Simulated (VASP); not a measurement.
Write the native input for VASP 6.6.1 that does the following.

```
Task                   : single point
Functional             : PBEsol
Potentials or basis    : VASP PAW PBE potentials, release 64 (Hf_pv, O, Sr_sv)
Cutoff                 : 520 eV
k mesh                 : 4 × 4 × 1
Occupations            : gaussian, width 0.03 eV
Spin                   : no spin polarisation
Dipole correction      : yes
Further INCAR settings : ALGO = Normal; EDIFF = 1e-06; NBANDS = 83; NELMDL = -8
```

The structure of Sr3Hf4O11 lies in POSCAR:

```
Sr3Hf4O11
1.0
    4.1063486216      0.0000000000      0.0000000000
    0.0000000000      4.1063486216      0.0000000000
    0.0000000000      0.0000000000     26.3190458648
Hf O Sr
4 11 3
Direct
    0.5000000000      0.5000000000      0.2703495882
    0.5000000000      0.5000000000      0.4226843541
    0.5000000000      0.5000000000      0.5773156376
    0.5000000000      0.5000000000      0.7296504170
    0.0000000000      0.5000000000      0.2697065133
    0.5000000000      0.0000000000      0.2697065133
    0.5000000000      0.5000000000      0.3437566729
    0.0000000000      0.5000000000      0.4223348829
    0.5000000000      0.0000000000      0.4223348829
    0.5000000000      0.5000000000      0.5000000017
    0.0000000000      0.5000000000      0.5776650956
    0.5000000000      0.0000000000      0.5776650956
    0.5000000000      0.5000000000      0.6562433266
    0.0000000000      0.5000000000      0.7302935017
    0.5000000000      0.0000000000      0.7302935017
    0.0000000000      0.0000000000      0.3385065711
    0.0000000000      0.0000000000      0.5000000058
    0.0000000000      0.0000000000      0.6614934382
```

The input as run:

INCAR

```
PREC = Accurate
ENCUT = 520
EDIFF = 1E-6
ISMEAR = 0
SIGMA = 0.03
LREAL = F
LASPH = T
NELM = 120
ALGO = Normal
ISIF = 2
LWAVE = F
LCHARG = T
LDIPOL = T
IDIPOL = 3
DIPOL = 0.5 0.5 0.500
GGA = PS
LELF = T
LVHAR = T
LVACPOTAV = T
NBANDS = 83
GGA_COMPAT = F
NELMDL = -8
```

KPOINTS

```
Automatic mesh
0
Gamma
  4 4 1
```

Potentials or basis: VASP PAW PBE potentials, release 64 (Hf_pv, O, Sr_sv).

Launch:

```sh
$ cat potpaw_PBE.64/Hf_pv/POTCAR potpaw_PBE.64/O/POTCAR potpaw_PBE.64/Sr_sv/POTCAR > POTCAR
$ mpirun -np 1 vasp_std > vasp.out
```

Results of the run:

```
Largest force          : 0.123 eV/Å
Band gap on the k mesh : 3.35 eV (least direct gap 3.87 eV)
```

Caveat: the PAW data sets were made with another functional, which shifts forces and pressure a little; spin-orbit coupling is left out, which moves the levels of the heavy elements.

Run time: 8.7 min on 1 thread of Oxide Virtual Turin-like Processor (shared host), peak memory 0.55 GiB.
